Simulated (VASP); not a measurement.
A run of VASP 6.6.1:

File INCAR:

```
PREC = Accurate ; ENCUT = 520
EDIFF = 1E-7 ; ISMEAR = 0
SIGMA = 0.1 ; LREAL = False
LASPH = True ; NELM = 100
ALGO = Fast ; ISIF = 2
LWAVE = False ; LCHARG = False
GGA = PS ; NBANDS = 38
```

KPOINTS

```
regular mesh
0
Gamma
  12 12 8
```

POSCAR

```
Ga3Ni2
1.0
    4.0096209670      0.0000000000      0.0000000000
   -2.0048104835      3.4724336170      0.0000000000
    0.0000000000      0.0000000000      4.8476828952
Ga Ni
3 2
Direct
    0.0000000000      0.0000000000      0.0000000000
    0.3333333333      0.6666666667      0.6401122610
    0.6666666667      0.3333333333      0.3598877390
    0.3333333333      0.6666666667      0.1414738727
    0.6666666667      0.3333333333      0.8585261273
```

Potentials or basis: VASP PAW PBE potentials, release 64 (Ga_d, Ni).

The run is started by

```bash
$ cat potpaw_PBE.64/Ga_d/POTCAR potpaw_PBE.64/Ni/POTCAR > POTCAR
$ mpirun -np 1 vasp_std > vasp.out
```

Hardware: 1 thread of Intel(R) Xeon(R) 6975P-C (Granite Rapids), on a shared host.

Problem. Estimate the wall time of this run.

Solution. Run time: 7.3 min on 1 thread of Intel(R) Xeon(R) 6975P-C (Granite Rapids), with other jobs on the host, peak memory 0.37 GiB. Counts: scf iterations 22, k points 131.
